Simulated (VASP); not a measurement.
# InSe in VASP: single point with PBEsol+D4

Aim: the single point of InSe with PBEsol+D4.

Everything below comes from runs of VASP 6.6.1. Logs are shortened: lines on timing, memory, paths and dates and some standing lists are left out, and cuts for length are marked.

### Step 1. The cell of the first run

The cell holds a slab with vacuum, 4 atoms: a = 3.893 Å, b = 3.893 Å, c = 28.760 Å, α = 90.00°, β = 90.00°, γ = 120.00°.

### Step 2. Single point, PBEsol+D4

INCAR reads:

```
SYSTEM = InSe
PREC = Accurate
ENCUT = 400
EDIFF = 1E-6
ISMEAR = 0
SIGMA = 0.04
LREAL = .False.
LASPH = .True.
NELM = 120
ALGO = Normal
ISIF = 2
LWAVE = .False.
LCHARG = .False.
LDIPOL = .True.
IDIPOL = 3
DIPOL = 0.5 0.5 0.360
GGA = PS
IVDW = 13
NBANDS = 27
GGA_COMPAT = .False.
NELMDL = -8
```

KPOINTS reads:

```
Automatic mesh
0
Gamma
  12 12 1
  0 0 0
```

POSCAR reads:

```
InSe
1.0
    3.8926126935      0.0000000000      0.0000000000
   -1.9463063468      3.3711014796      0.0000000000
    0.0000000000      0.0000000000     28.7600000000
Se In
2 2
Direct
    0.6666666667      0.3333333333      0.2657323295
    0.6666666667      0.3333333333      0.4542477234
    0.3333333333      0.6666666667      0.3121514547
    0.3333333333      0.6666666667      0.4079578744
```

Potentials or basis: VASP PAW PBE potentials, release 64 (Se, In_d).

Started as:

```bash
> cat potpaw_PBE.64/Se/POTCAR potpaw_PBE.64/In_d/POTCAR > POTCAR
> mpirun -np 1 vasp_std > vasp.out
```

OUTCAR:

```text
SYSTEM = InSe
   PREC = Accurate
   ENCUT = 400
   EDIFF = 1E-6
   ISMEAR = 0
   LREAL = .False.
   LASPH = .True.
   NELM = 120
   ISIF = 2
   GGA = PS
   IVDW = 13
   NELMDL = -8

 ion  position               nearest neighbor table
   1  0.667  0.333  0.266-   3 2.61   3 2.61   3 2.61
   2  0.667  0.333  0.454-   4 2.61   4 2.61   4 2.61
   3  0.333  0.667  0.312-   1 2.61   1 2.61   1 2.61   4 2.76
   4  0.333  0.667  0.408-   2 2.61   2 2.61   2 2.61   3 2.76

  LATTYP: Found a hexagonal cell.
 ALAT       =     3.8926126935
 C/A-ratio  =     7.3883538550

  Lattice vectors:

 A1 = (   3.8926126935,   0.0000000000,   0.0000000000)
 A2 = (  -1.9463063468,   3.3711014796,   0.0000000000)
 A3 = (   0.0000000000,   0.0000000000,  28.7600000000)

Analysis of symmetry for initial positions (statically):
=====================================================================
 Subroutine PRICEL returns:
 Original cell was already a primitive cell.

 Routine SETGRP: Setting up the symmetry group for a
 hexagonal supercell.

 Subroutine GETGRP returns: Found  6 space group operations
 (whereof  6 operations were pure point group operations)
 out of a pool of 24 trial point group operations.

The static configuration has the point symmetry C_3v.

Analysis of symmetry for dynamics (positions and initial velocities):
=====================================================================
 Subroutine PRICEL returns:
 Original cell was already a primitive cell.

 Routine SETGRP: Setting up the symmetry group for a
 hexagonal supercell.

 Subroutine GETGRP returns: Found  6 space group operations
 (whereof  6 operations were pure point group operations)
 out of a pool of 24 trial point group operations.

The dynamic configuration has the point symmetry C_3v.

 Subroutine INISYM returns: Found  6 space group operations
 (whereof  6 operations are pure point group operations),
 and found     1 'primitive' translations

----------------------------------------------------------------------------------------

                                     Primitive cell

  volume of cell :     377.4000

  direct lattice vectors                    reciprocal lattice vectors
     3.892612693  0.000000000  0.000000000     0.256896866  0.148319475  0.000000000
    -1.946306347  3.371101480  0.000000000     0.000000000  0.296638949  0.000000000
     0.000000000  0.000000000 28.760000000     0.000000000  0.000000000  0.034770515

  length of vectors
     3.892612693  3.892612693 28.760000000     0.296638949  0.296638949  0.034770515

  position of ions in fractional coordinates (direct lattice)
     0.666666667  0.333333333  0.265732329
     0.666666667  0.333333333  0.454247723
     0.333333333  0.666666667  0.312151455
     0.333333333  0.666666667  0.407957874

  ion indices of the primitive-cell ions
   primitive index   ion index
                 1           1
                 2           2
                 3           3
                 4           4

----------------------------------------------------------------------------------------

 KPOINTS: Automatic mesh

Automatic generation of k-mesh.
 Grid dimensions read from file:
 generate k-points for:   12   12    1

 Generating k-lattice:

  Cartesian coordinates                     Fractional coordinates (reciprocal lattice)
     0.021408072  0.012359956  0.000000000     0.083333333  0.000000000  0.000000000
     0.000000000  0.024719912  0.000000000     0.000000000  0.083333333  0.000000000
     0.000000000  0.000000000  0.034770515     0.000000000  0.000000000  1.000000000

  Length of vectors
     0.024719912  0.024719912  0.034770515

  Shift w.r.t. Gamma in fractional coordinates (k-lattice)
     0.000000000  0.000000000  0.000000000

 Subroutine IBZKPT returns following result:
 ===========================================

 Found     19 irreducible k-points:

 Following reciprocal coordinates:
            Coordinates               Weight
  0.000000  0.000000  0.000000      1.000000
  0.083333  0.000000  0.000000      6.000000
  0.166667  0.000000  0.000000      6.000000
  0.250000  0.000000  0.000000      6.000000
  0.333333  0.000000  0.000000      6.000000
  0.416667  0.000000  0.000000      6.000000
[... 11 lines left out ...]
  0.333333  0.250000  0.000000     12.000000
  0.333333  0.333333  0.000000      2.000000
   k-points           NKPTS =     19   k-points in BZ     NKDIM =     19   number of bands    NBANDS=     27
   number of dos      NEDOS =    301   number of ions     NIONS =      4
   total plane-waves  NPLWV = 150528
   dimension x,y,z NGX =    28 NGY =   28 NGZ =  192
   dimension x,y,z NGXF=    56 NGYF=   56 NGZF=  384
   ions per type =               2   2
   NGX,Y,Z   is equivalent  to a cutoff of  11.96, 11.96, 11.10 a.u.
   NGXF,Y,Z  is equivalent  to a cutoff of  23.92, 23.92, 22.20 a.u.
 SYSTEM =  InSe
   PREC   = accura    normal or accurate (medium, high low for compatibility)
   ISTART =      0    job   : 0-new  1-cont  2-samecut
   ICHARG =      2    charge: 1-file 2-atom 10-const
   ISPIN  =      1    spin polarized calculation?
   LNONCOLLINEAR =      F non collinear calculations
   LSORBIT =      F    spin-orbit coupling
   LASPH  =      T    aspherical Exc in radial PAW
   ENCUT  =  400.0 eV  29.40 Ry    5.42 a.u.   6.35  6.35 46.90*2*pi/ulx,y,z
   NELM   =    120;   NELMIN=  2; NELMDL= -8     # of ELM steps
   EDIFF  = 0.1E-05   stopping-criterion for ELM
   LREAL  =      F    real-space projection
   EDIFFG = 0.1E-04   stopping-criterion for IOM
   NSW    =      0    number of steps for IOM
   IBRION =     -1    ionic relax: 0-MD 1-quasi-New 2-CG
   NFREE  =      0    steps in history (QN), initial steepest desc. (CG)
   ISIF   =      2    stress and relaxation
   ISYM   =      2    0-nonsym 1-usesym 2-fastsym
   POTIM  = 0.5000    time-step for ionic-motion
   TEBEG  =    0.0;   TEEND  =   0.0 temperature during run
   PSTRESS=    0.0 pullay stress
   NELECT =      38.0000    total number of electrons
   NUPDOWN=      -1.0000    fix difference up-down
   EMIN   =  10.00;   EMAX   =-10.00  energy-range for DOS
   EFERMI =   0.00;   METHOD = LEGACY
   ISMEAR =     0;   SIGMA  =   0.04  broadening in eV -4-tet -1-fermi 0-gaus
   EFERMI_NEDOS =   21; number of points for ismear=-14 and -15
   IALGO  =     38    algorithm
   IMIX   =      4    mixing-type and parameters
     AMIX     =   0.40;   BMIX     =  1.00
     AMIX_MAG =   1.60;   BMIX_MAG =  1.00
  volume/ion in A,a.u.               =      94.35       636.71
  Fermi-wavevector in a.u.,A,eV,Ry     =   0.761615  1.439243  7.892157  0.580057
  Thomas-Fermi vector in A             =   1.860894
   LORBIT       =      0    0 simple, 1 ext, 2 COOP (PROOUT), +10 PAW based schemes
   GGA     = PS    functional components
   LHFCALC =     F    Hartree Fock is set to
   AEXX    =    0.0000 exact exchange contribution
   IVDW    =    13    specifies the selected vdW correction
   LEPSILON=     F    determine dielectric tensor
   LRPA    =     F    only Hartree local field effects (RPA)
 non-spin polarized calculation
 Gauss-broadening in eV      SIGMA  =   0.04
  energy-cutoff  :      400.00
  volume of cell :      377.40
 maximum number of plane-waves:      6903
 NGX is ok and might be reduce to    28
   NGX = 13   NGY = 13   NGZ = 93

 number of electron      38.0000006 magnetization

 dipolmoment           0.000000      0.000000     -0.000613 electrons x Angstroem

 Free energy of the ion-electron system (eV)
  ---------------------------------------------------
  ext. energy  EPLUGINS =         0.00000000
  ---------------------------------------------------
  free energy    TOTEN  =       -15.51234660 eV

  energy without entropy =      -15.51234660  energy(sigma->0) =      -15.51234660

 E-fermi :  -3.0732     XC(G=0):  -3.0811

 val. band max:       -3.3144838163   @ k =   0.1667   0.0833   0.0000
 cond. band min:      -1.2305753606   @ k =   0.0000   0.0000   0.0000
 fundamental gap:      2.0839084557
 Fermi energy:        -3.0732196215

 k-point     1 :       0.0000    0.0000    0.0000
  band No.  band energies     occupation
      1     -17.1400      2.00000
      2     -16.9364      2.00000
      3     -16.9364      2.00000
      4     -16.8449      2.00000
      5     -16.8449      2.00000
      6     -16.8308      2.00000
[... 19 lines left out ...]
     26       2.9946      0.00000
     27       3.0724      0.00000

 k-point     2 :       0.0833    0.0000    0.0000
  band No.  band energies     occupation
      1     -17.1398      2.00000
      2     -16.9738      2.00000
      3     -16.9347      2.00000
      4     -16.8871      2.00000
      5     -16.8386      2.00000
      6     -16.8337      2.00000
[... 19 lines left out ...]
     26       3.0803      0.00000
     27       3.0866      0.00000

 k-point     3 :       0.1667    0.0000    0.0000
  band No.  band energies     occupation
      1     -17.1486      2.00000
      2     -17.0458      2.00000
      3     -16.9785      2.00000
      4     -16.9318      2.00000
      5     -16.8407      2.00000
      6     -16.8216      2.00000
[... 19 lines left out ...]
     26       2.9386      0.00000
     27       3.3392      0.00000

 k-point     4 :       0.2500    0.0000    0.0000
  band No.  band energies     occupation
      1     -17.1973      2.00000
      2     -17.0796      2.00000
      3     -17.0714      2.00000
      4     -16.9307      2.00000
      5     -16.8503      2.00000
      6     -16.7983      2.00000
[... 19 lines left out ...]
     26       3.2223      0.00000
     27       3.7669      0.00000
[... 366 lines left out ...]
      4     -16.9550      2.00000
      5     -16.8428      2.00000
      6     -16.7768      2.00000
[... 19 lines left out ...]
     26       4.5829      0.00000
     27       4.6101      0.00000

 k-point    18 :       0.3333    0.2500    0.0000
  band No.  band energies     occupation
      1     -17.3165      2.00000
      2     -17.2104      2.00000
      3     -17.0707      2.00000
      4     -16.9618      2.00000
      5     -16.8373      2.00000
      6     -16.7774      2.00000
[... 19 lines left out ...]
     26       4.8001      0.00000
     27       4.8725      0.00000

 k-point    19 :       0.3333    0.3333    0.0000
  band No.  band energies     occupation
      1     -17.3192      2.00000
      2     -17.2148      2.00000
      3     -17.0694      2.00000
      4     -16.9666      2.00000
      5     -16.8288      2.00000
      6     -16.7849      2.00000
[... 19 lines left out ...]
     26       4.9373      0.00000
     27       5.0857      0.00000

------------------------ aborting loop because EDIFF is reached ----------------------------------------

 vacuum level on the upper side and lower side of the slab       (xc-potential included)        -0.014        -0.005

  DFT-D4 for vdW energy calculation

  Edisp (eV):   -0.56149

  FORCE on cell =-STRESS in cart. coord.  units (eV):
  Direction    XX          YY          ZZ          XY          YZ          ZX
  --------------------------------------------------------------------------------------
  -------------------------------------------------------------------------------------
  Total       1.24882     1.24882     0.04967    -0.00000     0.00000     0.00000
  in kB       5.30161     5.30161     0.21087    -0.00000     0.00000     0.00000
  external pressure =        3.60 kB  Pullay stress =        0.00 kB

 VOLUME and BASIS-vectors are now :
 -----------------------------------------------------------------------------
  energy-cutoff  :      400.00
  volume of cell :      377.40
      direct lattice vectors                 reciprocal lattice vectors
     3.892612693  0.000000000  0.000000000     0.256896866  0.148319475  0.000000000
    -1.946306347  3.371101480  0.000000000     0.000000000  0.296638949  0.000000000
     0.000000000  0.000000000 28.760000000     0.000000000  0.000000000  0.034770515

 POSITION                                       TOTAL-FORCE (eV/Angst)
 -----------------------------------------------------------------------------------
      1.94631      1.12370      7.64246        -0.000000      0.000000     -0.020586
      1.94631      1.12370     13.06416        -0.000000      0.000000      0.047947
     -0.00000      2.24740      8.97748         0.000000     -0.000000      0.018862
     -0.00000      2.24740     11.73287        -0.000000      0.000000     -0.046223
 -----------------------------------------------------------------------------------
    total drift:                                0.000001     -0.000000      0.002518

  FREE ENERGIE OF THE ION-ELECTRON SYSTEM (eV)
  ---------------------------------------------------
  free  energy   TOTEN  =       -16.0738393892 eV

  energy  without entropy=      -16.0738393892  energy(sigma->0) =      -16.07383939

 vacuum level on the upper side and lower side of the slab         2.775         2.783
```

Wall time 4.9 min (1 thread of Intel Xeon 8481C, shared host); peak memory 0.42 GiB.

What came out:

* Free energy: -16.0738 eV
* Largest force: 0.048 eV/Å
* Band gap on the k mesh: 2.08 eV (least direct gap 2.09 eV)
* Dispersion energy per atom: -0.140 eV

Forces in eV/Å, atoms in the order of the input:
```
Se   0.000  0.000 -0.021
Se   0.000  0.000  0.048
In   0.000  0.000  0.019
In   0.000  0.000 -0.046
```

Levels at points of the mesh, in eV from the valence-band top:
```
           k point  band 15  band 16  band 17  band 18  band 19  band 20  band 21  band 22  band 23  band 24
(0.00, 0.00, 0.00)    -0.11    -0.08    -0.08    -0.01    -0.01     2.08     3.32     5.58     5.58     5.79
(0.50, 0.00, 0.00)    -2.54    -1.54    -1.26    -1.07    -0.93     2.44     2.60     4.27     4.68     5.60
```

Caveat: the PAW data sets were made with another functional, which shifts forces and pressure a little; spin-orbit coupling is left out, which moves the levels of the heavy elements.
